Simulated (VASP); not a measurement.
# BeTe6 (P-4m2) in VASP: single point with PBE

Aim: the single point of BeTe6 with PBE.

Everything below comes from runs of VASP 6.6.1. Logs are shortened: lines on timing, memory, paths and dates and some standing lists are left out, and cuts for length are marked.

### Step 1. The cell of the first run

Symmetry: P-4m2, No. 115, tetragonal system. The conventional cell has a = 5.834 Å, b = 5.834 Å, c = 8.695 Å, α = 90.00°, β = 90.00°, γ = 90.00°. Be (site symmetry -4m2) has 26 Te at 4.35 to 6.14 Å and 4 Be at 5.83 Å within 6.2 Å. Within 3.7 Å of Te (site symmetry 2mm) lie 4 Te at 2.78 to 3.48 Å. Within 4.1 Å of Te (site symmetry 2mm) lie 6 Te at 3.10 to 3.48 Å. Within 4.4 Å of Te (site symmetry -4m2) lie 8 Te at 3.10 to 4.13 Å and 2 Be at 4.35 Å. Within 3.9 Å of Te (site symmetry -4m2) lie 6 Te at 2.96 to 3.10 Å.

The cell was generated, and may not be a known phase.

### Step 2. Single point, PBE

INCAR reads:

```
ALGO = Normal
EDIFF = 1E-6
ENCUT = 600
GGA = PE
GGA_COMPAT = F
ISIF = 2
ISMEAR = 0
LASPH = T
LCHARG = F
LREAL = F
LWAVE = F
NBANDS = 28
NELM = 120
PREC = Accurate
SIGMA = 0.2
```

KPOINTS reads:

```
k-points
0
Gamma
  3 3 2
```

POSCAR reads:

```
BeTe6
1.0
    5.8342802138      0.0000000000      0.0000000000
    0.0000000000      5.8342802138      0.0000000000
    0.0000000000      0.0000000000      8.6947573172
Be Te
1 6
Direct
    0.0000000000      0.0000000000      0.0000000000
    0.5000000000      0.5000000000      0.8403583573
    0.5000000000      0.5000000000      0.1596416427
    0.0000000000      0.5000000000      0.6218460058
    0.5000000000      0.0000000000      0.3781539942
    0.0000000000      0.0000000000      0.5000000000
    0.5000000000      0.5000000000      0.5000000000
```

Potentials or basis: VASP PAW PBE potentials, release 64 (Be, Te).

Run with:

```console
$ cat potpaw_PBE.64/Be/POTCAR potpaw_PBE.64/Te/POTCAR > POTCAR
$ mpirun -np 1 vasp_std > vasp.out
```

OUTCAR:

```text
EDIFF = 1E-6
   ENCUT = 600
   GGA = PE
   ISIF = 2
   ISMEAR = 0
   LASPH = T
   LREAL = F
   NELM = 120
   PREC = Accurate

 ion  position               nearest neighbor table
   1  0.000  0.000  0.000-
   2  0.500  0.500  0.840-   3 2.78   7 2.96   4 3.48   4 3.48
   3  0.500  0.500  0.160-   2 2.78   7 2.96   5 3.48   5 3.48
   4  0.000  0.500  0.622-   6 3.10   7 3.10   6 3.10   7 3.10   2 3.48   2 3.48
   5  0.500  0.000  0.378-   6 3.10   7 3.10   7 3.10   6 3.10   3 3.48   3 3.48
   6  0.000  0.000  0.500-   4 3.10   5 3.10   4 3.10   5 3.10
   7  0.500  0.500  0.500-   2 2.96   3 2.96   4 3.10   5 3.10   5 3.10   4 3.10

  LATTYP: Found a simple tetragonal cell.
 ALAT       =     5.8342802138
 C/A-ratio  =     1.4902879187

  Lattice vectors:

 A1 = (   5.8342802138,   0.0000000000,   0.0000000000)
 A2 = (   0.0000000000,   5.8342802138,   0.0000000000)
 A3 = (   0.0000000000,   0.0000000000,   8.6947573172)

Analysis of symmetry for initial positions (statically):
=====================================================================
 Subroutine PRICEL returns:
 Original cell was already a primitive cell.

 Routine SETGRP: Setting up the symmetry group for a
 simple tetragonal supercell.

 Subroutine GETGRP returns: Found  8 space group operations
 (whereof  8 operations were pure point group operations)
 out of a pool of 16 trial point group operations.

The static configuration has the point symmetry D_2d.

Analysis of symmetry for dynamics (positions and initial velocities):
=====================================================================
 Subroutine PRICEL returns:
 Original cell was already a primitive cell.

 Routine SETGRP: Setting up the symmetry group for a
 simple tetragonal supercell.

 Subroutine GETGRP returns: Found  8 space group operations
 (whereof  8 operations were pure point group operations)
 out of a pool of 16 trial point group operations.

The dynamic configuration has the point symmetry D_2d.

 Subroutine INISYM returns: Found  8 space group operations
 (whereof  8 operations are pure point group operations),
 and found     1 'primitive' translations

----------------------------------------------------------------------------------------

                                     Primitive cell

  volume of cell :     295.9593

  direct lattice vectors                    reciprocal lattice vectors
     5.834280214  0.000000000  0.000000000     0.171400749  0.000000000  0.000000000
     0.000000000  5.834280214  0.000000000     0.000000000  0.171400749  0.000000000
     0.000000000  0.000000000  8.694757317     0.000000000  0.000000000  0.115011836

  length of vectors
     5.834280214  5.834280214  8.694757317     0.171400749  0.171400749  0.115011836

  position of ions in fractional coordinates (direct lattice)
     0.000000000  0.000000000  0.000000000
     0.500000000  0.500000000  0.840358357
     0.500000000  0.500000000  0.159641643
     0.000000000  0.500000000  0.621846006
     0.500000000  0.000000000  0.378153994
     0.000000000  0.000000000  0.500000000
     0.500000000  0.500000000  0.500000000

  ion indices of the primitive-cell ions
   primitive index   ion index
                 1           1
                 2           2
                 3           3
                 4           4
                 5           5
                 6           6
                 7           7

----------------------------------------------------------------------------------------

 KPOINTS: k-points

Automatic generation of k-mesh.
 Grid dimensions read from file:
 generate k-points for:    3    3    2

 Generating k-lattice:

  Cartesian coordinates                     Fractional coordinates (reciprocal lattice)
     0.057133583  0.000000000  0.000000000     0.333333333  0.000000000  0.000000000
     0.000000000  0.057133583  0.000000000     0.000000000  0.333333333  0.000000000
     0.000000000  0.000000000  0.057505918     0.000000000  0.000000000  0.500000000

  Length of vectors
     0.057133583  0.057133583  0.057505918

  Shift w.r.t. Gamma in fractional coordinates (k-lattice)
     0.000000000  0.000000000  0.000000000

 Subroutine IBZKPT returns following result:
 ===========================================

 Found      6 irreducible k-points:

 Following reciprocal coordinates:
            Coordinates               Weight
  0.000000  0.000000  0.000000      1.000000
  0.333333  0.000000  0.000000      4.000000
  0.333333  0.333333  0.000000      4.000000
  0.000000  0.000000  0.500000      1.000000
  0.333333  0.000000  0.500000      4.000000
  0.333333  0.333333  0.500000      4.000000
   k-points           NKPTS =      6   k-points in BZ     NKDIM =      6   number of bands    NBANDS=     28
   number of dos      NEDOS =    301   number of ions     NIONS =      7
   total plane-waves  NPLWV = 161280
   dimension x,y,z NGX =    48 NGY =   48 NGZ =   70
   dimension x,y,z NGXF=    96 NGYF=   96 NGZF=  140
   ions per type =               1   6
   NGX,Y,Z   is equivalent  to a cutoff of  13.68, 13.68, 13.38 a.u.
   NGXF,Y,Z  is equivalent  to a cutoff of  27.35, 27.35, 26.77 a.u.
 SYSTEM =  unknown system
   PREC   = accura    normal or accurate (medium, high low for compatibility)
   ISTART =      0    job   : 0-new  1-cont  2-samecut
   ICHARG =      2    charge: 1-file 2-atom 10-const
   ISPIN  =      1    spin polarized calculation?
   LNONCOLLINEAR =      F non collinear calculations
   LSORBIT =      F    spin-orbit coupling
   LASPH  =      T    aspherical Exc in radial PAW
   ENCUT  =  600.0 eV  44.10 Ry    6.64 a.u.  11.65 11.65 17.37*2*pi/ulx,y,z
   NELM   =    120;   NELMIN=  2; NELMDL= -5     # of ELM steps
   EDIFF  = 0.1E-05   stopping-criterion for ELM
   LREAL  =      F    real-space projection
   EDIFFG = 0.1E-04   stopping-criterion for IOM
   NSW    =      0    number of steps for IOM
   IBRION =     -1    ionic relax: 0-MD 1-quasi-New 2-CG
   NFREE  =      0    steps in history (QN), initial steepest desc. (CG)
   ISIF   =      2    stress and relaxation
   ISYM   =      2    0-nonsym 1-usesym 2-fastsym
   POTIM  = 0.5000    time-step for ionic-motion
   TEBEG  =    0.0;   TEEND  =   0.0 temperature during run
   PSTRESS=    0.0 pullay stress
   NELECT =      38.0000    total number of electrons
   NUPDOWN=      -1.0000    fix difference up-down
   EMIN   =  10.00;   EMAX   =-10.00  energy-range for DOS
   EFERMI =   0.00;   METHOD = LEGACY
   ISMEAR =     0;   SIGMA  =   0.20  broadening in eV -4-tet -1-fermi 0-gaus
   EFERMI_NEDOS =   21; number of points for ismear=-14 and -15
   IALGO  =     38    algorithm
   IMIX   =      4    mixing-type and parameters
     AMIX     =   0.40;   BMIX     =  1.00
     AMIX_MAG =   1.60;   BMIX_MAG =  1.00
  volume/ion in A,a.u.               =      42.28       285.32
  Fermi-wavevector in a.u.,A,eV,Ry     =   0.825896  1.560717  9.280591  0.682104
  Thomas-Fermi vector in A             =   1.937834
   LORBIT       =      0    0 simple, 1 ext, 2 COOP (PROOUT), +10 PAW based schemes
   GGA     = PE    functional components
   LHFCALC =     F    Hartree Fock is set to
   AEXX    =    0.0000 exact exchange contribution
   IVDW    =     0    specifies the selected vdW correction
   LEPSILON=     F    determine dielectric tensor
   LRPA    =     F    only Hartree local field effects (RPA)
 non-spin polarized calculation
 Gauss-broadening in eV      SIGMA  =   0.20
  energy-cutoff  :      600.00
  volume of cell :      295.96
 maximum number of plane-waves:      9962
 NGX is ok and might be reduce to    48

 number of electron      38.0000001 magnetization

 Free energy of the ion-electron system (eV)
  ---------------------------------------------------
  ext. energy  EPLUGINS =         0.00000000
  ---------------------------------------------------
  free energy    TOTEN  =       -17.54415649 eV

  energy without entropy =      -17.44596745  energy(sigma->0) =      -17.49506197

 E-fermi :   3.0285     XC(G=0):  -7.6070

 val. band max:        2.9935318589   @ k =   0.3333   0.3333   0.0000
 cond. band min:       3.1277447771   @ k =   0.3333   0.3333   0.0000
 fundamental gap:      0.1342129182
 Fermi energy:         3.0285443641

 k-point     1 :       0.0000    0.0000    0.0000
  band No.  band energies     occupation
      1     -10.7086      2.00000
      2      -8.7728      2.00000
      3      -8.6008      2.00000
      4      -7.9613      2.00000
      5      -6.8465      2.00000
      6      -6.1379      2.00000
[... 20 lines left out ...]
     27       6.2401      0.00000
     28       6.2401      0.00000

 k-point     2 :       0.3333    0.0000    0.0000
  band No.  band energies     occupation
      1     -10.4066      2.00000
      2      -9.1405      2.00000
      3      -8.4646      2.00000
      4      -7.9534      2.00000
      5      -7.0338      2.00000
      6      -6.7864      2.00000
[... 20 lines left out ...]
     27       6.1139      0.00000
     28       7.6624      0.00000

 k-point     3 :       0.3333    0.3333    0.0000
  band No.  band energies     occupation
      1     -10.1225      2.00000
      2      -8.8986      2.00000
      3      -8.6523      2.00000
      4      -8.1249      2.00000
      5      -7.5593      2.00000
      6      -7.1622      2.00000
[... 20 lines left out ...]
     27       6.0732      0.00000
     28       7.7871      0.00000

 k-point     4 :       0.0000    0.0000    0.5000
  band No.  band energies     occupation
      1     -10.6564      2.00000
      2      -9.1020      2.00000
      3      -8.4531      2.00000
      4      -8.0446      2.00000
      5      -6.2985      2.00000
      6      -6.1378      2.00000
[... 20 lines left out ...]
     27       6.2341      0.00000
     28       6.4337      0.00000

 k-point     5 :       0.3333    0.0000    0.5000
  band No.  band energies     occupation
      1     -10.3336      2.00000
      2      -9.1626      2.00000
      3      -8.8397      2.00000
      4      -7.9069      2.00000
      5      -6.8797      2.00000
      6      -6.2790      2.00000
[... 20 lines left out ...]
     27       5.7387      0.00000
     28       6.0595      0.00000

 k-point     6 :       0.3333    0.3333    0.5000
  band No.  band energies     occupation
      1     -10.0169      2.00000
      2      -8.9542      2.00000
      3      -8.7938      2.00000
      4      -8.4626      2.00000
      5      -7.5854      2.00000
      6      -6.2613      2.00000
[... 20 lines left out ...]
     27       5.6541      0.00000
     28       5.9751      0.00000

------------------------ aborting loop because EDIFF is reached ----------------------------------------

  FORCE on cell =-STRESS in cart. coord.  units (eV):
  Direction    XX          YY          ZZ          XY          YZ          ZX
  --------------------------------------------------------------------------------------
  -------------------------------------------------------------------------------------
  Total       -0.5992873     -0.5992873     -0.5459404      0.0000000      0.0000000      0.0000000
  in kB       -3.2442451     -3.2442451     -2.9554514      0.0000000      0.0000000      0.0000000
  external PRESSURE =      -3.1479805 kB  Pullay stress =       0.0000000 kB

 VOLUME and BASIS-vectors are now :
 -----------------------------------------------------------------------------
  energy-cutoff  :      600.00
  volume of cell :      295.96
      direct lattice vectors                 reciprocal lattice vectors
     5.834280214  0.000000000  0.000000000     0.171400749  0.000000000  0.000000000
     0.000000000  5.834280214  0.000000000     0.000000000  0.171400749  0.000000000
     0.000000000  0.000000000  8.694757317     0.000000000  0.000000000  0.115011836

 POSITION                                       TOTAL-FORCE (eV/Angst)
 -----------------------------------------------------------------------------------
      0.00000      0.00000      0.00000        -0.000000      0.000000      0.000000
      2.91714      2.91714      7.30671        -0.000000      0.000000      0.027587
      2.91714      2.91714      1.38805        -0.000000     -0.000000     -0.027587
      0.00000      2.91714      5.40680        -0.000000      0.000000     -0.057087
      2.91714      0.00000      3.28796         0.000000      0.000000      0.057087
      0.00000      0.00000      4.34738        -0.000000      0.000000      0.000000
      2.91714      2.91714      4.34738        -0.000000      0.000000      0.000000
 -----------------------------------------------------------------------------------
    total drift:                               -0.000000     -0.000000     -0.000000

  FREE ENERGIE OF THE ION-ELECTRON SYSTEM (eV)
  ---------------------------------------------------
  free  energy   TOTEN  =       -17.5441564889 eV

  energy  without entropy=      -17.4459674461  energy(sigma->0) =      -17.49506197
```

Wall time 67 s (1 thread of Intel Xeon 8481C, shared host); peak memory 0.4 GiB.

What came out:

```
Free energy            : -17.5442 eV
Pressure               : -0.3 GPa
Largest force          : 0.057 eV/Å
Band gap on the k mesh : zero (bands 19 and 20 overlap by 0.62 eV)
```

Forces in eV/Å, atoms in the order of the input:
```
Be   0.000  0.000  0.000
Te   0.000  0.000  0.028
Te   0.000  0.000 -0.028
Te   0.000  0.000 -0.057
Te   0.000  0.000  0.057
Te   0.000  0.000  0.000
Te   0.000  0.000  0.000
```

Caveat: the k points lie up to 0.36 Å⁻¹ apart, too coarse for converged energies and pressures of a metal; semilocal functionals underestimate gaps, and a narrow one can read as zero; spin-orbit coupling is left out, which moves the levels of the heavy elements.

The gap in the log of VASP goes by the Fermi energy; the results here count the filled bands.